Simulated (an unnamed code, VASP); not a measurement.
**Two plane-wave programs on BP**

INCAR

```
PREC = Accurate
ENCUT = 420
EDIFF = 1E-8
ISMEAR = -1
SIGMA = 0.02
LREAL = F
LASPH = T
NELM = 120
ALGO = Normal
ISIF = 2
LWAVE = F
LCHARG = F
GGA = PS
LEFG = T
NBANDS = 11
GGA_COMPAT = F
```

File KPOINTS:

```
Automatic mesh
0
Gamma
  16 16 16
```

The input POSCAR:

```
BP
1.0
    0.0000000000      2.2690000000      2.2690000000
    2.2690000000      0.0000000000      2.2690000000
    2.2690000000      2.2690000000      0.0000000000
B P
1 1
Direct
    0.0000000000      0.0000000000      0.0000000000
    0.2500000000      0.2500000000      0.2500000000
```

Input for the unnamed code:

```yaml
crystal:
  lattice:
    - [0.0, 2.269, 2.269]
    - [2.269, 0.0, 2.269]
    - [2.269, 2.269, 0.0]
  atoms:
    - { symbol: B, position: [0.0, 0.0, 0.0] }
    - { symbol: P, position: [0.25, 0.25, 0.25] }
kpoints:
  mp_grid: { grid: [16, 16, 16] }
scf:
  occupations: { method: fermi_dirac, width: 0.02 }
hamiltonian:
  xc: pbesol
  pseudopotentials: { kind: paw, frozen_core: stored }
output:
  forces: true
  stress: true
  populations: true
  efg: { quadrupole_moments_barn: { B: 0.04059 } }
```

Alike in both runs: task electric field gradients; functional PBEsol; k mesh 16 × 16 × 16; occupations fermi-dirac, width 0.02 eV; no spin polarisation.

```csv
,VASP,unnamed code
version,VASP 6.6.1,unnamed code
potentials or method,"VASP PAW PBE potentials, release 64 (B, P)","plane-wave PAW, scalar-relativistic"
plane-wave cutoff (eV),420,420
valence electrons in the cell,8,8
```

|  | VASP | unnamed code | unnamed code less VASP |
| --- | --- | --- | --- |
| gap on the k mesh at the Fermi level (eV) | 1.14 | 1.14 | +0.001 |

VASP's potentials were made for PBE, not for PBEsol, and the unnamed code warns of the same on its side.

Time and hardware:

|  | unnamed code | VASP |
| --- | --- | --- |
| wall time | 12 s | not given |
| run on | 1 thread | 1 core |
| processor | Intel Xeon at 2.5 GHz (Skylake/Cascade Lake) | Intel Xeon 6975P-C (Granite Rapids) |
| launch command | `dft run input.yaml --threads 1 --pin off --max-ram 3072MiB --backend cpu --events-out ev --progress --plain --runs-dir out` | `mpirun -np 1 vasp_std > vasp.out` |

Each run was timed once on a shared host, so it is rough. A run may also have computed things that aren't shown. The unnamed code was a development build. These times show the scale of the cost.
